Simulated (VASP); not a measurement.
# Si in VASP: single point with PBE

Aim: the single point of Si with PBE.

Everything below comes from runs of VASP 6.6.1. Logs are shortened: lines on timing, memory, paths and dates and some standing lists are left out, and cuts for length are marked.

## (1) The cell of the first run

The cell holds a slab with vacuum, 18 atoms: a = 5.470 Å, b = 8.648 Å, c = 28.927 Å, α = 90.00°, β = 90.00°, γ = 108.43°.

## (2) Single point, PBE

INCAR

```
ALGO = Normal ; DIPOL = 0.5 0.5 0.396
EDIFF = 1E-6 ; ENCUT = 520
GGA = PE ; IDIPOL = 3
ISIF = 2 ; ISMEAR = 0
LASPH = T ; LCHARG = F
LDIPOL = T ; LREAL = Auto
LWAVE = F ; NBANDS = 51
NELM = 80 ; PREC = Accurate
SIGMA = 0.1
```

KPOINTS

```
k-points
0
Gamma
  7 5 1
```

POSCAR

```
Si
1.0
    5.4697624290      0.0000000000      0.0000000000
   -2.7348812145      8.2046436436      0.0000000000
    0.0000000000      0.0000000000     28.9273227248
Si
18
Direct
    0.1953499855      0.1714087737      0.2986126413
    0.0037533507      0.3718940082      0.2784386577
    0.6921811654      0.6723860203      0.2846967999
    0.6266649739      0.2603679113      0.3237599533
    0.2904873987      0.5902046336      0.3225053491
   -0.0692632387     -0.0860849302      0.3246140308
    0.7615311582      0.0810469628      0.3714313194
    0.4572966539      0.4260680501      0.3726996600
    0.1275766012      0.7573251534      0.3714930193
    0.0974600375      0.2535627159      0.4171019205
    0.7936737651      0.5915245580      0.4190825857
    0.4565115799     -0.0816809698      0.4227591533
    0.2722904029      0.0905306909      0.4640825637
   -0.0625037097      0.4188889820      0.4669247352
    0.6371979651      0.7543633982      0.4689253445
    0.5465539720      0.2942683565      0.5092584376
    0.2941821690      0.5760482409      0.5108490421
    0.0374325127     -0.1308643064      0.5088275789
```

Potentials or basis: VASP PAW PBE potentials, release 64 (Si).

The run is started by

```sh
$ cat potpaw_PBE.64/Si/POTCAR > POTCAR
$ mpirun -np 1 vasp_std > vasp.out
```

OUTCAR:

```text
EDIFF = 1E-6
   ENCUT = 520
   GGA = PE
   ISIF = 2
   ISMEAR = 0
   LASPH = T
   LREAL = Auto
   NELM = 80
   PREC = Accurate

 ion  position               nearest neighbor table
   1  0.195  0.171  0.299-   4 2.35   6 2.36   2 2.37   8 3.08   7 3.08
   2  0.004  0.372  0.278-   1 2.37   4 2.38   5 2.40
   3  0.692  0.672  0.285-   5 2.35   6 2.38
   4  0.627  0.260  0.324-   1 2.35   7 2.36   2 2.38   8 2.40
   5  0.290  0.590  0.323-   3 2.35   9 2.39   8 2.40   2 2.40
   6  0.931  0.914  0.325-   1 2.36   7 2.37   3 2.38   9 2.40
   7  0.762  0.081  0.371-  12 2.34   4 2.36  10 2.37   6 2.37   1 3.08
   8  0.457  0.426  0.373-  11 2.36   4 2.40   5 2.40  10 2.43   1 3.08
   9  0.128  0.757  0.371-  11 2.37   5 2.39   6 2.40  12 2.41
  10  0.097  0.254  0.417-  13 2.37   7 2.37  14 2.38   8 2.43
  11  0.794  0.592  0.419-  14 2.35  15 2.36   8 2.36   9 2.37
  12  0.457  0.918  0.423-   7 2.34  13 2.37  15 2.38   9 2.41
  13  0.272  0.091  0.464-  16 2.32  18 2.33  10 2.37  12 2.37
  14  0.937  0.419  0.467-  11 2.35  17 2.36  10 2.38  16 2.40
  15  0.637  0.754  0.469-  17 2.35  11 2.36  12 2.38  18 2.39
  16  0.547  0.294  0.509-  13 2.32  14 2.40
  17  0.294  0.576  0.511-  15 2.35  14 2.36
  18  0.037  0.869  0.509-  13 2.33  15 2.39

  LATTYP: Found a base centered orthorhombic cell.
 ALAT       =     5.4697624290
 B/A-ratio  =     3.0000000000
 C/A-ratio  =     5.2885885082

  Lattice vectors:

 A1 = (   2.7348812145,  -8.2046436436,   0.0000000000)
 A2 = (   2.7348812145,   8.2046436436,   0.0000000000)
 A3 = (   0.0000000000,   0.0000000000,  28.9273227248)

Analysis of symmetry for initial positions (statically):
=====================================================================
 Subroutine PRICEL returns:
 Original cell was already a primitive cell.

 Routine SETGRP: Setting up the symmetry group for a
 base centered orthorhombic supercell.

 Subroutine GETGRP returns: Found  1 space group operations
 (whereof  1 operations were pure point group operations)
 out of a pool of  8 trial point group operations.

The static configuration has the point symmetry C_1 .

Analysis of symmetry for dynamics (positions and initial velocities):
=====================================================================
 Subroutine PRICEL returns:
 Original cell was already a primitive cell.

 Routine SETGRP: Setting up the symmetry group for a
 base centered orthorhombic supercell.

 Subroutine GETGRP returns: Found  1 space group operations
 (whereof  1 operations were pure point group operations)
 out of a pool of  8 trial point group operations.

The dynamic configuration has the point symmetry C_1 .

 Subroutine INISYM returns: Found  1 space group operations
 (whereof  1 operations are pure point group operations),
 and found     1 'primitive' translations

----------------------------------------------------------------------------------------

                                     Primitive cell

  volume of cell :    1298.1845

  direct lattice vectors                    reciprocal lattice vectors
     5.469762429  0.000000000  0.000000000     0.182823297  0.060941099  0.000000000
    -2.734881215  8.204643644  0.000000000     0.000000000  0.121882198  0.000000000
     0.000000000  0.000000000 28.927322725     0.000000000  0.000000000  0.034569393

  length of vectors
     5.469762429  8.648453768 28.927322725     0.192712676  0.121882198  0.034569393

  position of ions in fractional coordinates (direct lattice)
     0.195349986  0.171408774  0.298612641
     0.003753351  0.371894008  0.278438658
     0.692181165  0.672386020  0.284696800
     0.626664974  0.260367911  0.323759953
     0.290487399  0.590204634  0.322505349
     0.930736761  0.913915070  0.324614031
[... 10 lines left out ...]
     0.294182169  0.576048241  0.510849042
     0.037432513  0.869135694  0.508827579

  ion indices of the primitive-cell ions
   primitive index   ion index
                 1           1
                 2           2
                 3           3
                 4           4
                 5           5
[... 47 lines left out ...]
|        The reciprocal lattice is base centered orthorhombic,                |
|        whereas your k-lattice is simple monoclinic.                         |
|                                                                             |
|     Results are often still useful ...                                      |
|                                                                             |
 -----------------------------------------------------------------------------

 WARNING: IBZKPT: internal override: KBLOWUP is changed to .FALSE.
      ... skipping the blow-up phase ...

 Subroutine IBZKPT returns following result:
 ===========================================

 Found     18 irreducible k-points:

 Following reciprocal coordinates:
            Coordinates               Weight
  0.000000  0.000000  0.000000      1.000000
  0.142857  0.000000  0.000000      2.000000
  0.285714  0.000000  0.000000      2.000000
  0.428571  0.000000  0.000000      2.000000
  0.000000  0.200000  0.000000      2.000000
  0.142857  0.200000  0.000000      2.000000
[... 10 lines left out ...]
 -0.285714  0.400000  0.000000      2.000000
 -0.142857  0.400000  0.000000      2.000000
   k-points           NKPTS =     18   k-points in BZ     NKDIM =     18   number of bands    NBANDS=     51
   number of dos      NEDOS =    301   number of ions     NIONS =     18
   total plane-waves  NPLWV = 580608
   dimension x,y,z NGX =    42 NGY =   64 NGZ =  216
   dimension x,y,z NGXF=    84 NGYF=  128 NGZF=  432
   ions per type =              18
   NGX,Y,Z   is equivalent  to a cutoff of  12.77, 12.30, 12.41 a.u.
   NGXF,Y,Z  is equivalent  to a cutoff of  25.53, 24.60, 24.83 a.u.
 SYSTEM =  unknown system
   PREC   = accura    normal or accurate (medium, high low for compatibility)
   ISTART =      0    job   : 0-new  1-cont  2-samecut
   ICHARG =      2    charge: 1-file 2-atom 10-const
   ISPIN  =      1    spin polarized calculation?
   LNONCOLLINEAR =      F non collinear calculations
   LSORBIT =      F    spin-orbit coupling
   LASPH  =      T    aspherical Exc in radial PAW
   ENCUT  =  520.0 eV  38.22 Ry    6.18 a.u.  10.17 16.08 53.79*2*pi/ulx,y,z
   NELM   =     80;   NELMIN=  2; NELMDL= -5     # of ELM steps
   EDIFF  = 0.1E-05   stopping-criterion for ELM
   LREAL  =      T    real-space projection
   EDIFFG = 0.1E-04   stopping-criterion for IOM
   NSW    =      0    number of steps for IOM
   IBRION =     -1    ionic relax: 0-MD 1-quasi-New 2-CG
   NFREE  =      0    steps in history (QN), initial steepest desc. (CG)
   ISIF   =      2    stress and relaxation
   ISYM   =      2    0-nonsym 1-usesym 2-fastsym
   POTIM  = 0.5000    time-step for ionic-motion
   TEBEG  =    0.0;   TEEND  =   0.0 temperature during run
   PSTRESS=    0.0 pullay stress
   NELECT =      72.0000    total number of electrons
   NUPDOWN=      -1.0000    fix difference up-down
   EMIN   =  10.00;   EMAX   =-10.00  energy-range for DOS
   EFERMI =   0.00;   METHOD = LEGACY
   ISMEAR =     0;   SIGMA  =   0.10  broadening in eV -4-tet -1-fermi 0-gaus
   EFERMI_NEDOS =   21; number of points for ismear=-14 and -15
   IALGO  =     38    algorithm
   IMIX   =      4    mixing-type and parameters
     AMIX     =   0.40;   BMIX     =  1.00
     AMIX_MAG =   1.60;   BMIX_MAG =  1.00
  volume/ion in A,a.u.               =      72.12       486.70
  Fermi-wavevector in a.u.,A,eV,Ry     =   0.624319  1.179793  5.303208  0.389775
  Thomas-Fermi vector in A             =   1.684835
   LORBIT       =      0    0 simple, 1 ext, 2 COOP (PROOUT), +10 PAW based schemes
   GGA     = PE    functional components
   LHFCALC =     F    Hartree Fock is set to
   AEXX    =    0.0000 exact exchange contribution
   IVDW    =     0    specifies the selected vdW correction
   LEPSILON=     F    determine dielectric tensor
   LRPA    =     F    only Hartree local field effects (RPA)
 non-spin polarized calculation
 Gauss-broadening in eV      SIGMA  =   0.10
  energy-cutoff  :      520.00
  volume of cell :     1298.18
 maximum number of plane-waves:     35010
 NGX is ok and might be reduce to    42

 dipolmoment           0.000000      0.000000     -0.131026 electrons x Angstroem

 number of electron      72.0000000 magnetization

 dipolmoment           0.000000      0.000000      0.055022 electrons x Angstroem

 Free energy of the ion-electron system (eV)
  ---------------------------------------------------
  ext. energy  EPLUGINS =         0.00000000
  ---------------------------------------------------
  free energy    TOTEN  =       -87.97029924 eV

  energy without entropy =      -87.92945486  energy(sigma->0) =      -87.94987705

 E-fermi :  -1.7464     XC(G=0):  -3.2199

 val. band max:       -1.7672407239   @ k =  -0.1429   0.4000   0.0000
 cond. band min:      -1.7336135641   @ k =   0.1429   0.0000   0.0000
 fundamental gap:      0.0336271598
 Fermi energy:        -1.7463758583

 k-point     1 :       0.0000    0.0000    0.0000
  band No.  band energies     occupation
      1     -13.4220      2.00000
      2     -12.4172      2.00000
      3     -11.5945      2.00000
      4     -11.4785      2.00000
      5     -10.7859      2.00000
      6     -10.6417      2.00000
[... 907 lines left out ...]
     47       0.8772      0.00000
     48       1.1357      0.00000
 [bands above 48 left out]

------------------------ aborting loop because EDIFF is reached ----------------------------------------

 vacuum level on the upper side and lower side of the slab       (xc-potential included)         0.070        -0.163

  FORCE on cell =-STRESS in cart. coord.  units (eV):
  Direction    XX          YY          ZZ          XY          YZ          ZX
  --------------------------------------------------------------------------------------
  -------------------------------------------------------------------------------------
  Total       -5.8824935     -5.5000344     -0.3390883      2.2587365      0.3106499      0.2056571
  in kB       -7.2599831     -6.7879645     -0.4184918      2.7876595      0.3833941      0.2538154
  external PRESSURE =      -4.8221465 kB  Pullay stress =       0.0000000 kB

 VOLUME and BASIS-vectors are now :
 -----------------------------------------------------------------------------
  energy-cutoff  :      520.00
  volume of cell :     1298.18
      direct lattice vectors                 reciprocal lattice vectors
     5.469762429  0.000000000  0.000000000     0.182823297  0.060941099  0.000000000
    -2.734881215  8.204643644  0.000000000     0.000000000  0.121882198  0.000000000
     0.000000000  0.000000000 28.927322725     0.000000000  0.000000000  0.034569393

 POSITION                                       TOTAL-FORCE (eV/Angst)
 -----------------------------------------------------------------------------------
      0.59974      1.40635      8.63806         0.005240     -0.045793      0.021605
     -0.99656      3.05126      8.05448        -0.014367      0.028985      0.120264
      1.94717      5.51669      8.23552         0.036019     -0.007386      0.032037
      2.71563      2.13623      9.36551         0.013955      0.043905      0.000171
     -0.02524      4.84242      9.32922        -0.036906     -0.011418     -0.030760
      2.59146      7.49835      9.39021        -0.030680     -0.073951      0.001631
[... 10 lines left out ...]
      0.03368      4.72627     14.77750         0.187831     -0.262459      0.174025
     -2.17224      7.13095     14.71902        -0.006579     -0.754658     -0.129313
 -----------------------------------------------------------------------------------
    total drift:                               -0.007560     -0.001385      0.002272

  FREE ENERGIE OF THE ION-ELECTRON SYSTEM (eV)
  ---------------------------------------------------
  free  energy   TOTEN  =       -87.9702992414 eV

  energy  without entropy=      -87.9294548568  energy(sigma->0) =      -87.94987705

 vacuum level on the upper side and lower side of the slab         3.004         2.776
```

Run time: 1.5 h. Hardware: 1 thread of Intel Xeon 8259CL, shared host; peak memory 1.5 GiB.

Results:

* Free energy: -87.9703 eV
* Largest force: 1.164 eV/Å
* Band gap on the k mesh: zero (bands 36 and 37 overlap by 0.23 eV)

Forces in eV/Å, atoms in the order of the input:
```
Si   0.005 -0.046  0.022
Si  -0.014  0.029  0.120
Si   0.036 -0.007  0.032
Si   0.014  0.044  0.000
Si  -0.037 -0.011 -0.031
Si  -0.031 -0.074  0.002
Si  -0.019  0.013 -0.078
Si  -0.044 -0.001 -0.008
Si   0.056  0.055 -0.050
Si   0.072  0.164  0.027
Si  -0.011  0.013 -0.004
Si  -0.127 -0.228 -0.057
Si   0.000 -0.071 -0.049
Si   0.147 -0.297  0.007
Si  -0.067  0.281  0.003
Si  -0.162  1.152  0.021
Si   0.188 -0.262  0.174
Si  -0.007 -0.755 -0.129
```

Levels at points of the mesh, in eV from the Fermi level:
```
           k point  band 32  band 33  band 34  band 35  band 36  band 37  band 38  band 39  band 40  band 41
(0.00, 0.00, 0.00)    -1.25    -1.05    -0.65    -0.52    -0.27    -0.10     0.04     0.18     0.47     0.93
```

The gap in the log of VASP goes by the Fermi energy; the results here count the filled bands.